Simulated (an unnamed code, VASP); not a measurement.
Rb: VASP beside the unnamed code

INCAR

```
SYSTEM = Rb
PREC = Accurate
ENCUT = 520
EDIFF = 1E-7
ISMEAR = -1
SIGMA = 0.1
LREAL = .FALSE.
LASPH = .TRUE.
NELM = 100
ALGO = Normal
ISIF = 2
LWAVE = .FALSE.
LCHARG = .FALSE.
GGA = RE
NBANDS = 16
```

Contents of KPOINTS:

```
Automatic mesh
0
G
  6 6 6
  0 0 0
```

The input POSCAR:

```
Rb
1.0
    0.0000000000      5.5296317373      5.5296317373
    5.5296317373      0.0000000000      5.5296317373
    5.5296317373      5.5296317373      0.0000000000
Rb
2
Direct
    0.1250000000      0.1250000000      0.1250000000
    0.8750000000      0.8750000000      0.8750000000
```

Input for the unnamed code:

```yaml
crystal:
  lattice:
    - [0.0, 5.5296317373, 5.5296317373]
    - [5.5296317373, 0.0, 5.5296317373]
    - [5.5296317373, 5.5296317373, 0.0]
  atoms:
    - { symbol: Rb, position: [0.125, 0.125, 0.125] }
    - { symbol: Rb, position: [0.875, 0.875, 0.875] }
hamiltonian:
  xc: revpbe
  pseudopotentials:
    kind: paw
    paw:
      Rb: "pseudopotentials/Rb.paw"
basis:
  ecutwfc: 420
  fft_grid_basis: typed
kpoints:
  mp_grid: { grid: [6, 6, 6], shift: [0, 0, 0] }
magnetization:
  spin_polarized: false
scf:
  occupations: { method: fermi_dirac, width: 0.1 }
  lower_state_search: "off"
output:
  stress: true
```

Alike in both runs: task single point; functional revPBE; k mesh 6 × 6 × 6; occupations fermi-dirac, width 0.1 eV; no spin polarisation.

|  | VASP | unnamed code |
| --- | --- | --- |
| version | VASP 6.6.1 | unnamed code |
| potentials or method | VASP PAW PBE potentials, release 64 (Rb_sv) | plane waves (420 eV) with PAW, scalar-relativistic |
| plane-wave cutoff (eV) | 520 | 420 |
| valence electrons in the cell | 18 | 18 |

|  | VASP | unnamed code | unnamed code less VASP |
| --- | --- | --- | --- |
| pressure (GPa) | -0.1 | -0.1 | 0.00 |

VASP's potentials were made for PBE, not for revPBE. With one functional, cell and mesh, what is left measures potentials, basis and numerics.
